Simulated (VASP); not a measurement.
Write the native input for VASP 6.6.1 that does the following.

| Item | Value |
| --- | --- |
| Task | single point |
| Functional | PBE |
| Dispersion | D3(BJ) |
| Potentials or basis | VASP PAW PBE potentials, release 64 (C, O) |
| Cutoff | 520 eV |
| k mesh | 4 × 4 × 1 |
| Occupations | gaussian, width 0.05 eV |
| Spin | no spin polarisation |
| Dipole correction | yes |
| Further INCAR settings | LREAL = Auto; ALGO = Normal; EDIFF = 1e-07; NBANDS = 112 |

The structure of C41O lies in POSCAR:

```
C41O
1.0
    7.2946484380      0.0000000000      0.0000000000
   -3.3317658956      7.8620301879      0.0000000000
    0.0000000000      0.0000000000     23.5809581711
C O
41 1
Direct
    0.2500899670      0.1666966556      0.1696283913
    0.2500899670      0.6666966556      0.1696283913
    0.7500899670      0.1666966556      0.1696283913
    0.7500899670      0.6666966556      0.1696283913
    0.2499100331      0.3333033444      0.1696283913
    0.2499100331      0.8333033444      0.1696283913
    0.7499100330      0.3333033444      0.1696283913
    0.7499100331      0.8333033444      0.1696283913
    0.2500899670      0.4166966557      0.2218942371
    0.2500899670      0.9166966557      0.2218942371
    0.7500899670      0.4166966557      0.2218942371
    0.7500899670      0.9166966557      0.2218942371
    0.2499100331      0.0833033444      0.2218942371
    0.2499100331      0.5833033444      0.2218942371
    0.7499100331      0.0833033444      0.2218942371
    0.7499100331      0.5833033444      0.2218942371
    0.2500106166      0.1676584830      0.2741412246
    0.2500106166      0.6676584830      0.2741412246
    0.7500106166      0.1676584830      0.2741412246
    0.7500106166      0.6676584830      0.2741412246
    0.2499893834      0.3323415170      0.2741412246
    0.2499893834      0.8323415170      0.2741412246
    0.7499893834      0.3323415170      0.2741412246
    0.7499893834      0.8323415170      0.2741412246
    0.2500643137      0.4183240206      0.3266192408
    0.2500643137      0.9183240206      0.3266192408
    0.7500643137      0.4183240206      0.3266192408
    0.7500643137      0.9183240206      0.3266192408
    0.2499356863      0.0816759794      0.3266192408
    0.2499356863      0.5816759794      0.3266192408
    0.7499356863      0.0816759794      0.3266192408
    0.7499356863      0.5816759794      0.3266192408
    0.2498811848      0.1772167637      0.3744953071
    0.2498811848      0.6772167637      0.3744953071
    0.7498811848      0.1772167637      0.3744953071
    0.7498811848      0.6772167637      0.3744953071
    0.2501188152      0.3227832363      0.3744953071
    0.2501188152      0.8227832363      0.3744953071
    0.7501188152      0.3227832363      0.3744953071
    0.7501188152      0.8227832363      0.3744953071
    0.3748811848      0.1772167637      0.5504847630
    0.3748811848      0.1772167637      0.5017166005
```

These files were run (other wordings do the same):

INCAR

```
PREC = Accurate ; ENCUT = 520
EDIFF = 1E-7 ; ISMEAR = 0
SIGMA = 0.05 ; LREAL = Auto
LASPH = T ; NELM = 80
ALGO = Normal ; ISIF = 2
LWAVE = F ; LCHARG = F
LDIPOL = T ; IDIPOL = 3
DIPOL = 0.5 0.5 0.285 ; GGA = PE
IVDW = 12 ; NBANDS = 112
LUSENCCL = F
```

KPOINTS

```
regular mesh
0
Gamma
  4 4 1
```

Potentials or basis: VASP PAW PBE potentials, release 64 (C, O).

Command:

```sh
$ cat potpaw_PBE.64/C/POTCAR potpaw_PBE.64/O/POTCAR > POTCAR
$ mpirun -np 1 vasp_std > vasp.out
```

Results of the run:

| Item | Value |
| --- | --- |
| Largest force | 6.695 eV/Å |
| Band gap on the k mesh | 0.01 eV (least direct gap 0.03 eV) |
| Dispersion energy per atom | -0.113 eV |

Run time: 5.7 min on 1 × NVIDIA H100 80GB with 1 thread of AMD EPYC 7R13 Processor (Zen 3), on a shared host, peak memory 2.4 GiB.
